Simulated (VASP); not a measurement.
# Ru2F (C2/m) in VASP: a series of runs

The runs below take Ru2F through single point, relaxation of cell and atoms, with PBE.

All numbers are computed with VASP 6.6.1; they aren't measurements. Logs are shortened: lines on timing, memory, paths and dates and some standing lists are left out, and cuts for length are marked.

## (1) The cell of the first run

Symmetry: C2/m, No. 12, monoclinic system. The conventional cell has a = 6.796 Å, b = 2.667 Å, c = 4.464 Å, α = 90.00°, β = 103.00°, γ = 90.00°. Ru (site symmetry m) has 7 Ru at 2.33 to 3.27 Å and 5 F at 2.45 to 3.20 Å within 3.3 Å. F (site symmetry 2/m) has 10 Ru at 2.45 to 3.20 Å and 2 F at 2.67 Å within 3.3 Å.

## (2) Single point, PBE

INCAR reads:

```
PREC = Accurate
ENCUT = 520
EDIFF = 1E-7
ISMEAR = 0
SIGMA = 0.1
LREAL = False
LASPH = True
NELM = 100
ALGO = Normal
ISIF = 2
LWAVE = False
LCHARG = False
GGA = PE
NBANDS = 24
```

KPOINTS reads:

```
Automatic mesh
0
Gamma
  18 18 10
```

POSCAR reads:

```
Ru2F
1.0
    3.3980926876     -1.3337475571      0.0098403268
    3.3980926876      1.3337475571      0.0098403268
   -1.0167927466      0.0000000000      4.3462164149
Ru F
2 1
Direct
    0.3397249105      0.3397249105      0.3378595091
    0.6602750895      0.6602750895      0.6621404909
    0.0000000000      0.0000000000      0.0000000000
```

Potentials or basis: VASP PAW PBE potentials, release 64 (Ru_pv, F).

Command:

```sh
$ cat potpaw_PBE.64/Ru_pv/POTCAR potpaw_PBE.64/F/POTCAR > POTCAR
$ mpirun -np 1 vasp_std > vasp.out
```

OUTCAR:

```text
PREC = Accurate
   ENCUT = 520
   EDIFF = 1E-7
   ISMEAR = 0
   LREAL = False
   LASPH = True
   NELM = 100
   ISIF = 2
   GGA = PE

 ion  position               nearest neighbor table
   1  0.340  0.340  0.338-   2 2.33   3 2.45   3 2.45   3 2.46   2 2.48   2 2.48   2 3.27   2 3.27

   2  0.660  0.660  0.662-   1 2.33   3 2.45   3 2.45   3 2.46   1 2.48   1 2.48   1 3.27   1 3.27

   3  0.000  0.000  0.000-   2 2.45   2 2.45   1 2.45   1 2.45   1 2.46   2 2.46

  LATTYP: Found a base centered monoclinic cell.
 ALAT       =     6.7962138711
 B/A-ratio  =     0.3924972293
 C/A-ratio  =     0.6567731566
 COS(beta)  =    -0.2249774078

  Lattice vectors:

 A1 = (   3.3980926876,  -1.3337475571,   0.0098403268)
 A2 = (   3.3980926876,   1.3337475571,   0.0098403268)
 A3 = (  -1.0167927466,   0.0000000000,   4.3462164149)

Analysis of symmetry for initial positions (statically):
=====================================================================
 Subroutine PRICEL returns:
 Original cell was already a primitive cell.

 Routine SETGRP: Setting up the symmetry group for a
 base centered monoclinic supercell.

 Subroutine GETGRP returns: Found  4 space group operations
 (whereof  4 operations were pure point group operations)
 out of a pool of  4 trial point group operations.

The static configuration has the point symmetry C_2h.

Analysis of symmetry for dynamics (positions and initial velocities):
=====================================================================
 Subroutine PRICEL returns:
 Original cell was already a primitive cell.

 Routine SETGRP: Setting up the symmetry group for a
 base centered monoclinic supercell.

 Subroutine GETGRP returns: Found  4 space group operations
 (whereof  4 operations were pure point group operations)
 out of a pool of  4 trial point group operations.

The dynamic configuration has the point symmetry C_2h.

 Subroutine INISYM returns: Found  4 space group operations
 (whereof  4 operations are pure point group operations),
 and found     1 'primitive' translations

----------------------------------------------------------------------------------------

                                     Primitive cell

  volume of cell :      39.4225

  direct lattice vectors                    reciprocal lattice vectors
[... 85 lines left out ...]
   LSORBIT =      F    spin-orbit coupling
   LASPH  =      T    aspherical Exc in radial PAW
   ENCUT  =  520.0 eV  38.22 Ry    6.18 a.u.   6.79  6.79  8.30*2*pi/ulx,y,z
   NELM   =    100;   NELMIN=  2; NELMDL= -5     # of ELM steps
   EDIFF  = 0.1E-06   stopping-criterion for ELM
   LREAL  =      F    real-space projection
   EDIFFG = 0.1E-05   stopping-criterion for IOM
   NSW    =      0    number of steps for IOM
   IBRION =     -1    ionic relax: 0-MD 1-quasi-New 2-CG
   NFREE  =      0    steps in history (QN), initial steepest desc. (CG)
   ISIF   =      2    stress and relaxation
   ISYM   =      2    0-nonsym 1-usesym 2-fastsym
   POTIM  = 0.5000    time-step for ionic-motion
   TEBEG  =    0.0;   TEEND  =   0.0 temperature during run
   PSTRESS=    0.0 pullay stress
   NELECT =      35.0000    total number of electrons
   NUPDOWN=      -1.0000    fix difference up-down
   EMIN   =  10.00;   EMAX   =-10.00  energy-range for DOS
   EFERMI =   0.00;   METHOD = LEGACY
   ISMEAR =     0;   SIGMA  =   0.10  broadening in eV -4-tet -1-fermi 0-gaus
   EFERMI_NEDOS =   21; number of points for ismear=-14 and -15
   IALGO  =     38    algorithm
   IMIX   =      4    mixing-type and parameters
     AMIX     =   0.40;   BMIX     =  1.00
     AMIX_MAG =   1.60;   BMIX_MAG =  1.00
  volume/ion in A,a.u.               =      13.14        88.68
  Fermi-wavevector in a.u.,A,eV,Ry     =   1.573437  2.973365 33.684005  2.475705
  Thomas-Fermi vector in A             =   2.674722
   LORBIT       =      0    0 simple, 1 ext, 2 COOP (PROOUT), +10 PAW based schemes
   GGA     = PE    functional components
   LHFCALC =     F    Hartree Fock is set to
   AEXX    =    0.0000 exact exchange contribution
   IVDW    =     0    specifies the selected vdW correction
   LEPSILON=     F    determine dielectric tensor
   LRPA    =     F    only Hartree local field effects (RPA)
 non-spin polarized calculation
 Gauss-broadening in eV      SIGMA  =   0.10
  energy-cutoff  :      520.00
  volume of cell :       39.42
 maximum number of plane-waves:      1080
   NGX = 13   NGY = 13   NGZ = 17

 number of electron      34.9999996 magnetization

 Free energy of the ion-electron system (eV)
  ---------------------------------------------------
  ext. energy  EPLUGINS =         0.00000000
  ---------------------------------------------------
  free energy    TOTEN  =       -20.54801057 eV

  energy without entropy =      -20.53794436  energy(sigma->0) =      -20.54297746

 E-fermi :   9.1419     XC(G=0): -12.6867

 val. band max:        9.1407529664   @ k =  -0.1111  -0.3333   0.3000
 cond. band min:       9.1441365026   @ k =   0.5000   0.0556   0.0000
 fundamental gap:      0.0033835362
 Fermi energy:         9.1419133373

 k-point     1 :       0.0000    0.0000    0.0000
  band No.  band energies     occupation
      1     -34.3117      2.00000
      2     -34.0357      2.00000
      3     -33.4938      2.00000
      4     -33.4753      2.00000
      5     -33.3554      2.00000
      6     -33.3428      2.00000
[... 637 lines left out ...]
     23      18.9154      0.00000
     24      19.9583      0.00000

 [... further k-points ...]

------------------------ aborting loop because EDIFF is reached ----------------------------------------

  FORCE on cell =-STRESS in cart. coord.  units (eV):
  Direction    XX          YY          ZZ          XY          YZ          ZX
  --------------------------------------------------------------------------------------
  -------------------------------------------------------------------------------------
  Total        0.0262022     -0.0267488      0.0440144      0.0000000      0.0000000      0.0374274
  in kB        1.0648891     -1.0871023      1.7887982      0.0000000      0.0000000      1.5210926
  external PRESSURE =       0.5888617 kB  Pullay stress =       0.0000000 kB

 VOLUME and BASIS-vectors are now :
 -----------------------------------------------------------------------------
  energy-cutoff  :      520.00
  volume of cell :       39.42
      direct lattice vectors                 reciprocal lattice vectors
     3.398092688 -1.333747557  0.009840327     0.147041748 -0.374883536  0.034400262
     3.398092688  1.333747557  0.009840327     0.147041748  0.374883536  0.034400262
    -1.016792747  0.000000000  4.346216415    -0.000665838  0.000000000  0.229929411

 POSITION                                       TOTAL-FORCE (eV/Angst)
 -----------------------------------------------------------------------------------
      1.96530      0.00000      1.47510        -0.026953      0.000000     -0.049800
      3.81409      0.00000      2.89080         0.026953      0.000000      0.049800
      0.00000      0.00000      0.00000         0.000000      0.000000     -0.000000
 -----------------------------------------------------------------------------------
    total drift:                                0.000000     -0.000000      0.000000

  FREE ENERGIE OF THE ION-ELECTRON SYSTEM (eV)
  ---------------------------------------------------
  free  energy   TOTEN  =       -20.5480105676 eV

  energy  without entropy=      -20.5379443595  energy(sigma->0) =      -20.54297746
```

OSZICAR:

```text
N       E                     dE             d eps       ncg     rms          rms(c)
DAV:   1     0.353278900075E+03    0.35328E+03   -0.20826E+04 41600   0.153E+03
DAV:   2    -0.131927848976E+02   -0.36647E+03   -0.35305E+03 46864   0.463E+02
DAV:   3    -0.220788704192E+02   -0.88861E+01   -0.88177E+01 45688   0.785E+01
DAV:   4    -0.221496896834E+02   -0.70819E-01   -0.70791E-01 56792   0.645E+00
DAV:   5    -0.221504306590E+02   -0.74098E-03   -0.74086E-03 47176   0.599E-01    0.145E+01
DAV:   6    -0.206882818327E+02    0.14621E+01   -0.53014E+00 47536   0.220E+01    0.497E+00
DAV:   7    -0.205631848399E+02    0.12510E+00   -0.55560E-01 46984   0.755E+00    0.280E+00
DAV:   8    -0.205492474711E+02    0.13937E-01   -0.12343E-01 46864   0.276E+00    0.682E-01
DAV:   9    -0.205488612747E+02    0.38620E-03   -0.26611E-02 50128   0.156E+00    0.356E-01
DAV:  10    -0.205480178360E+02    0.84344E-03   -0.23749E-03 48352   0.473E-01    0.101E-01
DAV:  11    -0.205480292995E+02   -0.11463E-04   -0.92787E-04 48664   0.222E-01    0.452E-02
DAV:  12    -0.205480110493E+02    0.18250E-04   -0.50751E-05 49336   0.597E-02    0.130E-02
DAV:  13    -0.205480106608E+02    0.38849E-06   -0.79257E-06 48448   0.203E-02    0.265E-03
DAV:  14    -0.205480105676E+02    0.93154E-07   -0.12403E-07 35280   0.394E-03
   1 F= -.20548011E+02 E0= -.20542977E+02  d E =-.100662E-01
```

stdout:

```text
POSCAR found type information on POSCAR RuF
 POSCAR found :  2 types and       3 ions
 scaLAPACK will be used
 LDA part: xc-table for (Slater+PW92), standard interpolation
 POSCAR, INCAR and KPOINTS ok, starting setup
 FFT: planning ... GRIDC
 FFT: planning ... GRID_SOFT
 FFT: planning ... GRID
 WAVECAR not read
 entering main loop
```

Run time: 22 min. Hardware: 1 thread of AMD EPYC 7R13, shared host; peak memory 0.74 GiB.

What came out:

```
Free energy            : -20.5480 eV
Pressure               : 0.1 GPa
Largest force          : 0.057 eV/Å
Band gap on the k mesh : zero (an odd number of electrons rules out a gap without spin polarisation)
```

Forces on the atoms (eV/Å):
```
Ru  -0.027  0.000 -0.050
Ru   0.027  0.000  0.050
F    0.000  0.000  0.000
```

Stress tensor (GPa, compression positive):
```
 0.11  0.00  0.15
 0.00 -0.11  0.00
 0.15  0.00  0.18
```

## (3) Relaxation of cell and atoms, PBE

INCAR reads:

```
  ALGO = Normal
  EDIFF = 1E-7
  EDIFFG = -0.01
  ENCUT = 600
  GGA = PE
  GGA_COMPAT = F
  IBRION = 2
  ISIF = 3
  ISMEAR = 0
  KPAR = 4
  LASPH = T
  LCHARG = F
  LREAL = F
  LWAVE = F
  NELM = 120
  NELMIN = 4
  NSW = 100
  PREC = Accurate
  SIGMA = 0.1
```

KPOINTS reads:

```
k-points
0
Gamma
  18 18 10
```

POSCAR reads:

```
Ru2F
1.0
    3.4009688831     -1.3324769532      0.0000000000
    3.4009688831      1.3324769532      0.0000000000
   -1.0302463332      0.0000000000      4.3486400566
Ru F
2 1
Direct
    0.3396124313      0.3396124313      0.3379072553
    0.6603875687      0.6603875687      0.6620927447
    0.0000000000      0.0000000000      0.0000000000
```

Potentials or basis: VASP PAW PBE potentials, release 64 (Ru_pv, F).

Command:

```sh
$ cat potpaw_PBE.64/Ru_pv/POTCAR potpaw_PBE.64/F/POTCAR > POTCAR
$ mpirun -np 4 vasp_std > vasp.out
```

It took 13 min on 4 MPI ranks of AMD EPYC 9755, shared host; peak memory 0.8 GiB.

Results (log left out):

| Quantity | Value |
| --- | --- |
| Free energy | -20.5495 eV |
| Relaxed volume | 13.12 Å³/atom |
| Relaxed cell | a = 3.650 Å, b = 3.650 Å, c = 4.461 Å, α = 102.14°, β = 102.14°, γ = 42.86° |
| Space group after relaxing (to 0.1 Å) | C2/m (No. 12) |
| Energy gained by relaxing | 0.3 meV/atom |
| Ionic steps | 7 |
| Pressure after relaxing | -0.1 GPa |
| Largest force after relaxing | 0.009 eV/Å |
| Band gap on the k mesh | zero (an odd number of electrons rules out a gap without spin polarisation) |

Forces on the atoms (eV/Å):
```
Ru   0.001  0.000  0.009
Ru  -0.001  0.000 -0.009
F    0.000  0.000  0.000
```

Stress tensor (GPa, compression positive):
```
 0.02  0.00  0.05
 0.00 -0.08  0.00
 0.05  0.00 -0.11
```

Step by step:
```csv
step,energy change (eV),largest force (eV/Å),pressure (GPa),volume (Å³)
1,0.0000,0.1000,-0.02,39.41
2,-0.0004,0.1041,-0.19,39.40
3,-0.0007,0.0354,-0.13,39.41
4,-0.0008,0.0091,0.08,39.35
5,-0.0008,0.0105,0.07,39.36
6,-0.0008,0.0124,-0.09,39.37
7,-0.0008,0.0092,-0.06,39.37
```

Final structure:
```
Ru F
1.0
     3.39736   -1.33332    0.00842
     3.39736    1.33332    0.00842
    -1.01839    0.00000    4.34326
Ru F
2 1
Cartesian
  1.9624 0.0000 1.4703
  3.8139 0.0000 2.8898
  0.0000 0.0000 0.0000
```

Levels at points of the mesh, in eV from the Fermi level:
```
           k point  band 15  band 16  band 17  band 18  band 19  band 20  band 21
(0.00, 0.00, 0.00)    -2.02    -2.01    -1.25    -1.02     1.00     1.86     1.86
(0.50, 0.00, 0.00)    -1.89    -1.83     0.15     0.86     1.34     1.61     4.04
(0.50, 0.50, 0.00)    -1.49    -1.44    -1.14    -0.77     0.70     1.39     1.92
(0.00, 0.00, 0.50)    -1.57    -1.49    -1.12     0.34     1.15     1.39     1.40
(0.50, 0.00, 0.50)    -2.11    -1.83    -0.31     0.71     1.45     2.33     4.43
(0.50, 0.50, 0.50)    -1.67    -1.63    -1.15    -0.52     0.46     1.61     2.14
```
